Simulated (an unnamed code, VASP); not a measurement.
**One calculation of Ni, two programs**

```
Ni
1.0
     2.48804    0.00000    0.00000
    -1.24402    2.15470    0.00000
     0.00000    0.00000   22.09440
Ni
4
Cartesian
  0.0000 0.0000 8.0313
  0.0000 1.4365 10.0364
  1.2440 0.7182 12.0581
  0.0000 0.0000 14.0631
```

Alike in both runs: functional PBE; k mesh 19 × 19 × 1; occupations fermi-dirac, width 0.05 eV; collinear spin.

The unnamed code relaxed the structure, and its values are those at the end. VASP's run is a single point on that final structure, the one shown.

```csv
,VASP,unnamed code
version,VASP 6.6.1,unnamed code
potentials or method,"VASP PAW PBE potentials, release 64 (Ni), cutoff 520 eV","all-electron LAPW, scalar-relativistic"
```

VASP gave:

| Quantity | Value |
| --- | --- |
| net moment per atom (μB) | 0.66 |
| size of the moment on the site where the two differ most (μB) | 0.68 |

Estimate the unnamed code's values.

net moment per atom (μB): 0.66; size of the moment on the site where the two differ most (μB): 0.71.

Site moments also hang on the region over which each program counts them. The unnamed code ran all-electron here, and VASP with PAW potentials.

How long it took:

|  | unnamed code | VASP |
| --- | --- | --- |
| wall time | 247 s | not given |
| run on | 2 threads | 1 core |
| processor | Arm Neoverse V2 | Intel Xeon Platinum 8375C (Ice Lake) |
| launch command | `dft run input.yaml --threads 2 --pin off --max-ram 6144MiB --backend cpu --events-out ev --progress --plain --runs-dir out` | `mpirun -np 1 vasp_std > vasp.out` |

Each time is that of a single run on a host shared with other jobs, which can slow it. The unnamed code's time covers its whole relaxation, of 2 steps. The unnamed code was a development build. These times show the scale of the cost.
